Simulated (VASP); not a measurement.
# N2 in VASP: single point with PBE+D3(BJ)

Aim: the single point of N2 with PBE+D3(BJ).

Program: VASP 6.6.1. These are calculated values, not measurements. Logs are shortened: lines on timing, memory, paths and dates and some standing lists are left out, and cuts for length are marked.

## Step 1: The cell of the first run

The cell holds a cluster in a box, 2 atoms: a = 6.389 Å, b = 6.389 Å, c = 29.469 Å, α = 90.00°, β = 90.00°, γ = 90.00°.

## Step 2: Single point, PBE+D3(BJ)

Input file INCAR:

```
SYSTEM = N
PREC = Accurate
ENCUT = 520
EDIFF = 1E-6
ISMEAR = 0
SIGMA = 0.1
LREAL = .False.
LASPH = .True.
NELM = 120
ALGO = Normal
ISIF = 2
LWAVE = .False.
LCHARG = .False.
LDIPOL = .True.
IDIPOL = 3
DIPOL = 0.5 0.5 0.622
GGA = PE
IVDW = 12
NBANDS = 12
GGA_COMPAT = .False.
NELMDL = -8
```

Input file KPOINTS:

```
regular mesh
0
Gamma
  4 4 1
  0 0 0
```

Input file POSCAR:

```
N
1.0
    6.3892000000      0.0000000000      0.0000000000
    0.0000000000      6.3892000000      0.0000000000
    0.0000000000      0.0000000000     29.4692001891
N
2
Direct
    0.0000000000      0.2500000000      0.6026024765
    0.0000000000      0.2500000000      0.6415706610
```

Potentials or basis: VASP PAW PBE potentials, release 64 (N).

The run is started by

```bash
$ cat potpaw_PBE.64/N/POTCAR > POTCAR
$ mpirun -np 1 vasp_std > vasp.out
```

OUTCAR:

```text
SYSTEM = N
   PREC = Accurate
   ENCUT = 520
   EDIFF = 1E-6
   ISMEAR = 0
   LREAL = .False.
   LASPH = .True.
   NELM = 120
   ISIF = 2
   GGA = PE
   IVDW = 12
   NELMDL = -8
 IVDW          = 12

 ion  position               nearest neighbor table
   1  0.000  0.250  0.603-   2 1.15
   2  0.000  0.250  0.642-   1 1.15

  LATTYP: Found a simple tetragonal cell.
 ALAT       =     6.3892000000
 C/A-ratio  =     4.6123458632

  Lattice vectors:

 A1 = (   6.3892000000,   0.0000000000,   0.0000000000)
 A2 = (   0.0000000000,   6.3892000000,   0.0000000000)
 A3 = (   0.0000000000,   0.0000000000,  29.4692001891)

Analysis of symmetry for initial positions (statically):
=====================================================================
 Subroutine PRICEL returns:
 Original cell was already a primitive cell.

 Routine SETGRP: Setting up the symmetry group for a
 simple tetragonal supercell.

 Subroutine GETGRP returns: Found 16 space group operations
 (whereof  2 operations were pure point group operations)
 out of a pool of 16 trial point group operations.

The static configuration has the point symmetry C_1h.
 The point group associated with its full space group is D_4h.

Analysis of symmetry for dynamics (positions and initial velocities):
=====================================================================
 Subroutine PRICEL returns:
 Original cell was already a primitive cell.

 Routine SETGRP: Setting up the symmetry group for a
 simple tetragonal supercell.

 Subroutine GETGRP returns: Found 16 space group operations
 (whereof  2 operations were pure point group operations)
 out of a pool of 16 trial point group operations.

The dynamic configuration has the point symmetry C_1h.
 The point group associated with its full space group is D_4h.

 Subroutine INISYM returns: Found 16 space group operations
 (whereof  2 operations are pure point group operations),
 and found     1 'primitive' translations

----------------------------------------------------------------------------------------

                                     Primitive cell

  volume of cell :    1202.9881

  direct lattice vectors                    reciprocal lattice vectors
     6.389200000  0.000000000  0.000000000     0.156514118  0.000000000  0.000000000
     0.000000000  6.389200000  0.000000000     0.000000000  0.156514118  0.000000000
     0.000000000  0.000000000 29.469200189     0.000000000  0.000000000  0.033933734

  length of vectors
     6.389200000  6.389200000 29.469200189     0.156514118  0.156514118  0.033933734

  position of ions in fractional coordinates (direct lattice)
     0.000000000  0.250000000  0.602602477
     0.000000000  0.250000000  0.641570661

  ion indices of the primitive-cell ions
   primitive index   ion index
                 1           1
                 2           2

----------------------------------------------------------------------------------------

 KPOINTS: regular mesh

Automatic generation of k-mesh.
 Grid dimensions read from file:
 generate k-points for:    4    4    1

 Generating k-lattice:

  Cartesian coordinates                     Fractional coordinates (reciprocal lattice)
     0.039128529  0.000000000  0.000000000     0.250000000  0.000000000  0.000000000
     0.000000000  0.039128529  0.000000000     0.000000000  0.250000000  0.000000000
     0.000000000  0.000000000  0.033933734     0.000000000  0.000000000  1.000000000

  Length of vectors
     0.039128529  0.039128529  0.033933734

  Shift w.r.t. Gamma in fractional coordinates (k-lattice)
     0.000000000  0.000000000  0.000000000

 Subroutine IBZKPT returns following result:
 ===========================================

 Found      6 irreducible k-points:

 Following reciprocal coordinates:
            Coordinates               Weight
  0.000000  0.000000  0.000000      1.000000
  0.250000  0.000000  0.000000      4.000000
  0.500000  0.000000  0.000000      2.000000
  0.250000  0.250000  0.000000      4.000000
  0.500000  0.250000  0.000000      4.000000
  0.500000  0.500000  0.000000      1.000000
   k-points           NKPTS =      6   k-points in BZ     NKDIM =      6   number of bands    NBANDS=     12
   number of dos      NEDOS =    301   number of ions     NIONS =      2
   total plane-waves  NPLWV = 516096
   dimension x,y,z NGX =    48 NGY =   48 NGZ =  224
   dimension x,y,z NGXF=    96 NGYF=   96 NGZF=  448
   ions per type =               2
   NGX,Y,Z   is equivalent  to a cutoff of  12.49, 12.49, 12.64 a.u.
   NGXF,Y,Z  is equivalent  to a cutoff of  24.98, 24.98, 25.27 a.u.
 SYSTEM =  N
   PREC   = accura    normal or accurate (medium, high low for compatibility)
   ISTART =      0    job   : 0-new  1-cont  2-samecut
   ICHARG =      2    charge: 1-file 2-atom 10-const
   ISPIN  =      1    spin polarized calculation?
   LNONCOLLINEAR =      F non collinear calculations
   LSORBIT =      F    spin-orbit coupling
   LASPH  =      T    aspherical Exc in radial PAW
   ENCUT  =  520.0 eV  38.22 Ry    6.18 a.u.  11.88 11.88 54.79*2*pi/ulx,y,z
   NELM   =    120;   NELMIN=  2; NELMDL= -8     # of ELM steps
   EDIFF  = 0.1E-05   stopping-criterion for ELM
   LREAL  =      F    real-space projection
   EDIFFG = 0.1E-04   stopping-criterion for IOM
   NSW    =      0    number of steps for IOM
   IBRION =     -1    ionic relax: 0-MD 1-quasi-New 2-CG
   NFREE  =      0    steps in history (QN), initial steepest desc. (CG)
   ISIF   =      2    stress and relaxation
   ISYM   =      2    0-nonsym 1-usesym 2-fastsym
   POTIM  = 0.5000    time-step for ionic-motion
   TEBEG  =    0.0;   TEEND  =   0.0 temperature during run
   PSTRESS=    0.0 pullay stress
   NELECT =      10.0000    total number of electrons
   NUPDOWN=      -1.0000    fix difference up-down
   EMIN   =  10.00;   EMAX   =-10.00  energy-range for DOS
   EFERMI =   0.00;   METHOD = LEGACY
   ISMEAR =     0;   SIGMA  =   0.10  broadening in eV -4-tet -1-fermi 0-gaus
   EFERMI_NEDOS =   21; number of points for ismear=-14 and -15
   IALGO  =     38    algorithm
   IMIX   =      4    mixing-type and parameters
     AMIX     =   0.40;   BMIX     =  1.00
     AMIX_MAG =   1.60;   BMIX_MAG =  1.00
  volume/ion in A,a.u.               =     601.49      4059.08
  Fermi-wavevector in a.u.,A,eV,Ry     =   0.331630  0.626691  1.496352  0.109979
  Thomas-Fermi vector in A             =   1.227951
   LORBIT       =      0    0 simple, 1 ext, 2 COOP (PROOUT), +10 PAW based schemes
   GGA     = PE    functional components
   LHFCALC =     F    Hartree Fock is set to
   AEXX    =    0.0000 exact exchange contribution
   IVDW    =    12    specifies the selected vdW correction
   LEPSILON=     F    determine dielectric tensor
   LRPA    =     F    only Hartree local field effects (RPA)
 non-spin polarized calculation
 Gauss-broadening in eV      SIGMA  =   0.10
  energy-cutoff  :      520.00
  volume of cell :     1202.99
 maximum number of plane-waves:     32449
 NGX is ok and might be reduce to    48

 number of electron      10.0000000 magnetization

 dipolmoment           0.000000      0.000000     -0.000052 electrons x Angstroem

 number of electron       9.9999999 magnetization

 dipolmoment           0.000000      0.000000      0.000000 electrons x Angstroem

 Free energy of the ion-electron system (eV)
  ---------------------------------------------------
  ext. energy  EPLUGINS =         0.00000000
  ---------------------------------------------------
  free energy    TOTEN  =       -16.56608417 eV

  energy without entropy =      -16.56608417  energy(sigma->0) =      -16.56608417

 E-fermi :  -9.5698     XC(G=0):  -0.4921

 val. band max:      -10.1185361886   @ k =   0.5000   0.5000   0.0000
 cond. band min:      -2.4849427326   @ k =   0.5000   0.0000   0.0000
 fundamental gap:      7.6335934560
 Fermi energy:        -9.5698057149

 k-point     1 :       0.0000    0.0000    0.0000
  band No.  band energies     occupation
      1     -27.5828      2.00000
      2     -13.7450      2.00000
      3     -11.2055      2.00000
      4     -11.2055      2.00000
      5     -10.1223      2.00000
      6      -2.4577      0.00000
      7      -2.4577      0.00000
      8      -0.5122      0.00000
      9       0.1084      0.00000
     10       0.1692      0.00000
     11       0.5629      0.00000
     12       0.6351      0.00000

 k-point     2 :       0.2500    0.0000    0.0000
  band No.  band energies     occupation
      1     -27.5828      2.00000
      2     -13.7449      2.00000
      3     -11.2073      2.00000
      4     -11.2054      2.00000
      5     -10.1213      2.00000
      6      -2.4715      0.00000
      7      -2.4565      0.00000
      8      -0.2909      0.00000
      9       0.3418      0.00000
     10       0.3994      0.00000
     11       0.7945      0.00000
     12       0.8639      0.00000

 k-point     3 :       0.5000    0.0000    0.0000
  band No.  band energies     occupation
      1     -27.5828      2.00000
      2     -13.7447      2.00000
      3     -11.2092      2.00000
      4     -11.2052      2.00000
      5     -10.1203      2.00000
      6      -2.4849      0.00000
      7      -2.4553      0.00000
      8       0.2938      0.00000
      9       0.4370      0.00000
     10       0.9457      0.00000
     11       1.0900      0.00000
     12       1.1253      0.00000

 k-point     4 :       0.2500    0.2500    0.0000
  band No.  band energies     occupation
      1     -27.5828      2.00000
      2     -13.7447      2.00000
      3     -11.2072      2.00000
      4     -11.2072      2.00000
      5     -10.1204      2.00000
      6      -2.4705      0.00000
      7      -2.4688      0.00000
      8      -0.0724      0.00000
      9       0.5741      0.00000
     10       0.6295      0.00000
     11       1.0257      0.00000
     12       1.0923      0.00000

 k-point     5 :       0.5000    0.2500    0.0000
  band No.  band energies     occupation
      1     -27.5828      2.00000
      2     -13.7446      2.00000
      3     -11.2090      2.00000
      4     -11.2070      2.00000
      5     -10.1194      2.00000
      6      -2.4826      0.00000
      7      -2.4679      0.00000
      8       0.5034      0.00000
      9       0.6383      0.00000
     10       1.1800      0.00000
     11       1.3201      0.00000
     12       1.3518      0.00000

 k-point     6 :       0.5000    0.5000    0.0000
  band No.  band energies     occupation
      1     -27.5828      2.00000
      2     -13.7444      2.00000
      3     -11.2088      2.00000
      4     -11.2088      2.00000
      5     -10.1185      2.00000
      6      -2.4802      0.00000
      7      -2.4802      0.00000
      8       1.0096      0.00000
      9       1.0096      0.00000
     10       1.3121      0.00000
     11       1.6591      0.00000
     12       1.7648      0.00000

------------------------ aborting loop because EDIFF is reached ----------------------------------------

 vacuum level on the upper side and lower side of the slab       (xc-potential included)        -0.024        -0.022

 Edisp (eV)   -0.01368

 E8    (eV) :    -0.0037

  FORCE on cell =-STRESS in cart. coord.  units (eV):
  Direction    XX          YY          ZZ          XY          YZ          ZX
  --------------------------------------------------------------------------------------
  -------------------------------------------------------------------------------------
  Total      -0.04512    -0.04512    -5.37853     0.00000     0.00000     0.00000
  in kB      -0.06009    -0.06009    -7.16329     0.00000     0.00000     0.00000
  external pressure =       -2.43 kB  Pullay stress =        0.00 kB

 VOLUME and BASIS-vectors are now :
 -----------------------------------------------------------------------------
  energy-cutoff  :      520.00
  volume of cell :     1202.99
      direct lattice vectors                 reciprocal lattice vectors
     6.389200000  0.000000000  0.000000000     0.156514118  0.000000000  0.000000000
     0.000000000  6.389200000  0.000000000     0.000000000  0.156514118  0.000000000
     0.000000000  0.000000000 29.469200189     0.000000000  0.000000000  0.033933734

 POSITION                                       TOTAL-FORCE (eV/Angst)
 -----------------------------------------------------------------------------------
      0.00000      1.59730     17.75821         0.000000      0.000000      4.635578
      0.00000      1.59730     18.90657        -0.000000      0.000000     -4.635578
 -----------------------------------------------------------------------------------
    total drift:                                0.000000     -0.000000      0.000025

  FREE ENERGIE OF THE ION-ELECTRON SYSTEM (eV)
  ---------------------------------------------------
  free  energy   TOTEN  =       -16.5797594713 eV

  energy  without entropy=      -16.5797594713  energy(sigma->0) =      -16.57975947

 vacuum level on the upper side and lower side of the slab         0.092         0.092
```

It took 5.2 min on 1 thread of Intel Xeon (Emerald Rapids), shared host; peak memory 0.95 GiB.

What came out:

```yaml
Free_energy: -16.5798 eV
Largest_force: 4.636 eV/Å
Gap_between_the_frontier_levels: 7.63 eV
Dispersion_energy_per_atom: -0.007 eV
```

Forces on the atoms (eV/Å):
```
N    0.000  0.000  4.636
N    0.000  0.000 -4.636
```

Caveat: the standard files for N, O and F lose accuracy on very short bonds.
